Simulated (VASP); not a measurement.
# RaGe (Pm-3m) in VASP: a series of runs

RaGe is run at these levels: PBEsol; tasks: single point.

Everything below comes from runs of VASP 6.6.1. Logs are shortened: lines on timing, memory, paths and dates and some standing lists are left out, and cuts for length are marked.

## 1. The cell of the first run

It takes space group Pm-3m (No. 221, cubic). The conventional cell has a = 4.435 Å, b = 4.435 Å, c = 4.435 Å, α = 90.00°, β = 90.00°, γ = 90.00°. Within 5.0 Å of Ra (site symmetry m-3m) lie 8 Ge at 3.84 Å and 6 Ra at 4.44 Å. Within 5.0 Å of Ge (site symmetry m-3m) lie 8 Ra at 3.84 Å and 6 Ge at 4.44 Å.

## 2. Single point, PBEsol (43.63 Å³/atom)

The input, INCAR:

```
PREC = Accurate
ENCUT = 500
EDIFF = 1E-6
ISMEAR = 0
SIGMA = 0.05
LREAL = F
LASPH = T
NELM = 120
ALGO = Normal
ISIF = 2
LWAVE = F
LCHARG = F
GGA = PS
NBANDS = 19
GGA_COMPAT = F
```

The input, KPOINTS:

```
regular mesh
0
Gamma
  4 4 4
```

The input, POSCAR:

```
RaGe
1.0
    4.4354911754      0.0000000000      0.0000000000
    0.0000000000      4.4354911754      0.0000000000
    0.0000000000      0.0000000000      4.4354911754
Ra Ge
1 1
Direct
    0.0000000000      0.0000000000      0.0000000000
    0.5000000000      0.5000000000      0.5000000000
```

Potentials or basis: VASP PAW PBE potentials, release 64 (Ra_sv, Ge_d).

Started as:

```sh
$ cat potpaw_PBE.64/Ra_sv/POTCAR potpaw_PBE.64/Ge_d/POTCAR > POTCAR
$ mpirun -np 1 vasp_std > vasp.out
```

OUTCAR:

```text
PREC = Accurate
   ENCUT = 500
   EDIFF = 1E-6
   ISMEAR = 0
   LREAL = F
   LASPH = T
   NELM = 120
   ISIF = 2
   GGA = PS

 ion  position               nearest neighbor table
   1  0.000  0.000  0.000-
   2  0.500  0.500  0.500-

  LATTYP: Found a simple cubic cell.
 ALAT       =     4.4354911754

  Lattice vectors:

 A1 = (   4.4354911754,   0.0000000000,   0.0000000000)
 A2 = (   0.0000000000,   4.4354911754,   0.0000000000)
 A3 = (   0.0000000000,   0.0000000000,   4.4354911754)

Analysis of symmetry for initial positions (statically):
=====================================================================
 Subroutine PRICEL returns:
 Original cell was already a primitive cell.

 Routine SETGRP: Setting up the symmetry group for a
 simple cubic supercell.

 Subroutine GETGRP returns: Found 48 space group operations
 (whereof 48 operations were pure point group operations)
 out of a pool of 48 trial point group operations.

The static configuration has the point symmetry O_h .

Analysis of symmetry for dynamics (positions and initial velocities):
=====================================================================
 Subroutine PRICEL returns:
 Original cell was already a primitive cell.

 Routine SETGRP: Setting up the symmetry group for a
 simple cubic supercell.

 Subroutine GETGRP returns: Found 48 space group operations
 (whereof 48 operations were pure point group operations)
 out of a pool of 48 trial point group operations.

The dynamic configuration has the point symmetry O_h .

 Subroutine INISYM returns: Found 48 space group operations
 (whereof 48 operations are pure point group operations),
 and found     1 'primitive' translations

----------------------------------------------------------------------------------------

                                     Primitive cell

  volume of cell :      87.2620

  direct lattice vectors                    reciprocal lattice vectors
     4.435491175  0.000000000  0.000000000     0.225454174  0.000000000  0.000000000
     0.000000000  4.435491175  0.000000000     0.000000000  0.225454174  0.000000000
     0.000000000  0.000000000  4.435491175     0.000000000  0.000000000  0.225454174

  length of vectors
     4.435491175  4.435491175  4.435491175     0.225454174  0.225454174  0.225454174

  position of ions in fractional coordinates (direct lattice)
     0.000000000  0.000000000  0.000000000
     0.500000000  0.500000000  0.500000000

  ion indices of the primitive-cell ions
   primitive index   ion index
                 1           1
                 2           2

----------------------------------------------------------------------------------------

 KPOINTS: regular mesh

Automatic generation of k-mesh.
 Grid dimensions read from file:
 generate k-points for:    4    4    4

 Generating k-lattice:

  Cartesian coordinates                     Fractional coordinates (reciprocal lattice)
     0.056363544  0.000000000  0.000000000     0.250000000  0.000000000  0.000000000
     0.000000000  0.056363544  0.000000000     0.000000000  0.250000000  0.000000000
     0.000000000  0.000000000  0.056363544     0.000000000  0.000000000  0.250000000

  Length of vectors
     0.056363544  0.056363544  0.056363544

  Shift w.r.t. Gamma in fractional coordinates (k-lattice)
     0.000000000  0.000000000  0.000000000

 Subroutine IBZKPT returns following result:
 ===========================================

 Found     10 irreducible k-points:

 Following reciprocal coordinates:
            Coordinates               Weight
  0.000000  0.000000  0.000000      1.000000
  0.250000  0.000000  0.000000      6.000000
  0.500000  0.000000  0.000000      3.000000
  0.250000  0.250000  0.000000     12.000000
  0.500000  0.250000  0.000000     12.000000
  0.500000  0.500000  0.000000      3.000000
  0.250000  0.250000  0.250000      8.000000
  0.500000  0.250000  0.250000     12.000000
  0.500000  0.500000  0.250000      6.000000
  0.500000  0.500000  0.500000      1.000000
   k-points           NKPTS =     10   k-points in BZ     NKDIM =     10   number of bands    NBANDS=     19
   number of dos      NEDOS =    301   number of ions     NIONS =      2
   total plane-waves  NPLWV =  32768
   dimension x,y,z NGX =    32 NGY =   32 NGZ =   32
   dimension x,y,z NGXF=    64 NGYF=   64 NGZF=   64
   ions per type =               1   1
   NGX,Y,Z   is equivalent  to a cutoff of  11.99, 11.99, 11.99 a.u.
   NGXF,Y,Z  is equivalent  to a cutoff of  23.99, 23.99, 23.99 a.u.
 SYSTEM =  unknown system
   PREC   = accura    normal or accurate (medium, high low for compatibility)
   ISTART =      0    job   : 0-new  1-cont  2-samecut
   ICHARG =      2    charge: 1-file 2-atom 10-const
   ISPIN  =      1    spin polarized calculation?
   LNONCOLLINEAR =      F non collinear calculations
   LSORBIT =      F    spin-orbit coupling
   LASPH  =      T    aspherical Exc in radial PAW
   ENCUT  =  500.0 eV  36.75 Ry    6.06 a.u.   8.09  8.09  8.09*2*pi/ulx,y,z
   NELM   =    120;   NELMIN=  2; NELMDL= -5     # of ELM steps
   EDIFF  = 0.1E-05   stopping-criterion for ELM
   LREAL  =      F    real-space projection
   EDIFFG = 0.1E-04   stopping-criterion for IOM
   NSW    =      0    number of steps for IOM
   IBRION =     -1    ionic relax: 0-MD 1-quasi-New 2-CG
   NFREE  =      0    steps in history (QN), initial steepest desc. (CG)
   ISIF   =      2    stress and relaxation
   ISYM   =      2    0-nonsym 1-usesym 2-fastsym
   POTIM  = 0.5000    time-step for ionic-motion
   TEBEG  =    0.0;   TEEND  =   0.0 temperature during run
   PSTRESS=    0.0 pullay stress
   NELECT =      24.0000    total number of electrons
   NUPDOWN=      -1.0000    fix difference up-down
   EMIN   =  10.00;   EMAX   =-10.00  energy-range for DOS
   EFERMI =   0.00;   METHOD = LEGACY
   ISMEAR =     0;   SIGMA  =   0.05  broadening in eV -4-tet -1-fermi 0-gaus
   EFERMI_NEDOS =   21; number of points for ismear=-14 and -15
   IALGO  =     38    algorithm
   IMIX   =      4    mixing-type and parameters
     AMIX     =   0.40;   BMIX     =  1.00
     AMIX_MAG =   1.60;   BMIX_MAG =  1.00
  volume/ion in A,a.u.               =      43.63       294.44
  Fermi-wavevector in a.u.,A,eV,Ry     =   1.064642  2.011881 15.421690  1.133462
  Thomas-Fermi vector in A             =   2.200167
   LORBIT       =      0    0 simple, 1 ext, 2 COOP (PROOUT), +10 PAW based schemes
   GGA     = PS    functional components
   LHFCALC =     F    Hartree Fock is set to
   AEXX    =    0.0000 exact exchange contribution
   IVDW    =     0    specifies the selected vdW correction
   LEPSILON=     F    determine dielectric tensor
   LRPA    =     F    only Hartree local field effects (RPA)
 non-spin polarized calculation
 Gauss-broadening in eV      SIGMA  =   0.05
  energy-cutoff  :      500.00
  volume of cell :       87.26
 maximum number of plane-waves:      2272
   NGX = 17   NGY = 17   NGZ = 17

 number of electron      24.0000037 magnetization

 Free energy of the ion-electron system (eV)
  ---------------------------------------------------
  ext. energy  EPLUGINS =         0.00000000
  ---------------------------------------------------
  free energy    TOTEN  =        -6.63987020 eV

  energy without entropy =       -6.63330794  energy(sigma->0) =       -6.63658907

 E-fermi :   2.5746     XC(G=0):  -8.6110

 val. band max:        2.5449783909   @ k =   0.5000   0.2500   0.0000
 cond. band min:       2.9071762113   @ k =   0.5000   0.2500   0.2500
 fundamental gap:      0.3621978204
 Fermi energy:         2.5746056490

 k-point     1 :       0.0000    0.0000    0.0000
  band No.  band energies     occupation
      1     -27.3848      2.00000
      2     -21.3577      2.00000
      3     -21.3577      2.00000
      4     -21.3577      2.00000
      5     -21.3535      2.00000
      6     -21.3535      2.00000
[... 11 lines left out ...]
     18       7.9768      0.00000
     19       7.9768      0.00000

 k-point     2 :       0.2500    0.0000    0.0000
  band No.  band energies     occupation
      1     -27.3776      2.00000
      2     -21.3580      2.00000
      3     -21.3580      2.00000
      4     -21.3577      2.00000
      5     -21.3535      2.00000
      6     -21.3528      2.00000
[... 11 lines left out ...]
     18       8.0390      0.00000
     19       8.1933      0.00000

 k-point     3 :       0.5000    0.0000    0.0000
  band No.  band energies     occupation
      1     -27.3704      2.00000
      2     -21.3582      2.00000
      3     -21.3582      2.00000
      4     -21.3577      2.00000
      5     -21.3535      2.00000
      6     -21.3522      2.00000
[... 11 lines left out ...]
     18       8.4691      0.00000
     19       8.9842      0.00000

 k-point     4 :       0.2500    0.2500    0.0000
  band No.  band energies     occupation
      1     -27.3705      2.00000
      2     -21.3581      2.00000
      3     -21.3579      2.00000
      4     -21.3579      2.00000
      5     -21.3532      2.00000
      6     -21.3525      2.00000
[... 11 lines left out ...]
     18       8.5410      0.00000
     19       8.6887      0.00000

 k-point     5 :       0.5000    0.2500    0.0000
  band No.  band energies     occupation
      1     -27.3634      2.00000
      2     -21.3582      2.00000
      3     -21.3581      2.00000
      4     -21.3579      2.00000
      5     -21.3530      2.00000
      6     -21.3519      2.00000
[... 11 lines left out ...]
     18       7.3546      0.00000
     19       8.7120      0.00000

 k-point     6 :       0.5000    0.5000    0.0000
  band No.  band energies     occupation
      1     -27.3564      2.00000
      2     -21.3583      2.00000
      3     -21.3581      2.00000
      4     -21.3581      2.00000
      5     -21.3528      2.00000
      6     -21.3514      2.00000
[... 11 lines left out ...]
     18       9.1563      0.00000
     19       9.1565      0.00000

 k-point     7 :       0.2500    0.2500    0.2500
  band No.  band energies     occupation
      1     -27.3635      2.00000
      2     -21.3582      2.00000
      3     -21.3582      2.00000
      4     -21.3580      2.00000
      5     -21.3525      2.00000
      6     -21.3525      2.00000
[... 11 lines left out ...]
     18       7.9832      0.00000
     19       7.9832      0.00000

 k-point     8 :       0.5000    0.2500    0.2500
  band No.  band energies     occupation
      1     -27.3565      2.00000
      2     -21.3584      2.00000
      3     -21.3582      2.00000
      4     -21.3581      2.00000
      5     -21.3525      2.00000
      6     -21.3518      2.00000
[... 11 lines left out ...]
     18       8.8295      0.00000
     19       9.1607      0.00000

 k-point     9 :       0.5000    0.5000    0.2500
  band No.  band energies     occupation
      1     -27.3496      2.00000
      2     -21.3585      2.00000
      3     -21.3583      2.00000
      4     -21.3583      2.00000
      5     -21.3521      2.00000
      6     -21.3514      2.00000
[... 11 lines left out ...]
     18       9.6267      0.00000
     19       9.6282      0.00000

 k-point    10 :       0.5000    0.5000    0.5000
  band No.  band energies     occupation
      1     -27.3427      2.00000
      2     -21.3586      2.00000
      3     -21.3586      2.00000
      4     -21.3586      2.00000
      5     -21.3514      2.00000
      6     -21.3514      2.00000
[... 11 lines left out ...]
     18       9.7420      0.00000
     19       9.7489      0.00000

------------------------ aborting loop because EDIFF is reached ----------------------------------------

  FORCE on cell =-STRESS in cart. coord.  units (eV):
  Direction    XX          YY          ZZ          XY          YZ          ZX
  --------------------------------------------------------------------------------------
  -------------------------------------------------------------------------------------
  Total       -2.6674285     -2.6674285     -2.6674285      0.0000000     -0.0000000      0.0000000
  in kB      -48.9754244    -48.9754244    -48.9754244      0.0000000     -0.0000000      0.0000000
  external PRESSURE =     -48.9754244 kB  Pullay stress =       0.0000000 kB

 VOLUME and BASIS-vectors are now :
 -----------------------------------------------------------------------------
  energy-cutoff  :      500.00
  volume of cell :       87.26
      direct lattice vectors                 reciprocal lattice vectors
     4.435491175  0.000000000  0.000000000     0.225454174  0.000000000  0.000000000
     0.000000000  4.435491175  0.000000000     0.000000000  0.225454174  0.000000000
     0.000000000  0.000000000  4.435491175     0.000000000  0.000000000  0.225454174

 POSITION                                       TOTAL-FORCE (eV/Angst)
 -----------------------------------------------------------------------------------
      0.00000      0.00000      0.00000         0.000000      0.000000      0.000000
      2.21775      2.21775      2.21775         0.000000      0.000000      0.000000
 -----------------------------------------------------------------------------------
    total drift:                                0.000000      0.000000     -0.000000

  FREE ENERGIE OF THE ION-ELECTRON SYSTEM (eV)
  ---------------------------------------------------
  free  energy   TOTEN  =        -6.6398702039 eV

  energy  without entropy=       -6.6333079405  energy(sigma->0) =       -6.63658907
```

It took 8.4 s on 1 thread of AMD EPYC 9R45 (Zen 5), shared host; peak memory 0.16 GiB.

Results:

| Property | Result |
| --- | --- |
| Free energy | -6.6399 eV |
| Pressure | -4.9 GPa |
| Band gap on the k mesh | zero (bands 12 and 13 overlap by 2.62 eV) |

Caveat: the cell stands under tension; the PAW data sets were made with another functional, which shifts forces and pressure a little; spin-orbit coupling is left out, which moves the levels of the heavy elements.

## 3. Single point, PBEsol

This run uses another cell than the first one, of 45.16 Å³/atom.

The input, INCAR:

```
SYSTEM = RaGe
PREC     = Accurate       ! precision mode
ENCUT    = 500            ! plane-wave cutoff, eV
EDIFF    = 1E-6           ! SCF threshold, eV
ISMEAR   = 0              ! smearing method
SIGMA    = 0.05           ! smearing width, eV
LREAL    = .FALSE.        ! projectors in reciprocal space
LASPH    = .TRUE.         ! aspherical terms in the spheres
NELM     = 120            ! most SCF steps
ALGO     = Normal         ! electronic algorithm
ISIF     = 2              ! what is computed and relaxed
LWAVE    = .FALSE.        ! write WAVECAR
LCHARG   = .FALSE.        ! write CHGCAR
GGA      = PS             ! functional
NBANDS   = 19             ! bands
GGA_COMPAT= .FALSE.
```

The input, KPOINTS:

```
Automatic mesh
0
G
  4 4 4
  0 0 0
```

The input, POSCAR:

```
RaGe
1.0
    4.4866567706      0.0000000000      0.0000000000
    0.0000000000      4.4866567706      0.0000000000
    0.0000000000      0.0000000000      4.4866567706
Ra Ge
1 1
Direct
    0.0000000000      0.0000000000      0.0000000000
    0.5000000000      0.5000000000      0.5000000000
```

Potentials or basis: VASP PAW PBE potentials, release 64 (Ra_sv, Ge_d).

Started as:

```sh
$ cat potpaw_PBE.64/Ra_sv/POTCAR potpaw_PBE.64/Ge_d/POTCAR > POTCAR
$ mpirun -np 1 vasp_std > vasp.out
```

Wall time 12 s (1 thread of AMD EPYC 9R45 (Zen 5), shared host); peak memory 0.18 GiB.

The run converged. Its results:

| Quantity | Value |
| --- | --- |
| Free energy | -6.5456 eV |
| Pressure | -5.1 GPa |
| Band gap on the k mesh | zero (bands 12 and 13 overlap by 2.50 eV) |

Levels at points of the mesh, in eV from the Fermi level:
```csv
k point,band 8,band 9,band 10,band 11,band 12,band 13,band 14,band 15,band 16,band 17
"(0.00, 0.00, 0.00)",-11.57,-11.57,-7.61,1.15,1.15,1.15,1.23,1.23,1.55,5.28
"(0.50, 0.00, 0.00)",-11.52,-11.52,-6.87,-2.20,0.63,0.63,1.97,4.46,4.76,5.37
"(0.50, 0.50, 0.00)",-11.92,-11.48,-6.99,-0.43,-0.43,1.01,1.48,2.85,3.52,3.52
"(0.50, 0.50, 0.50)",-11.85,-11.85,-6.63,-1.35,-1.35,-1.35,4.85,4.85,4.85,6.92
```

Caveat: the cell stands under tension; the PAW data sets were made with another functional, which shifts forces and pressure a little; spin-orbit coupling is left out, which moves the levels of the heavy elements.

The gap in the log of VASP goes by the Fermi energy; the results here count the filled bands.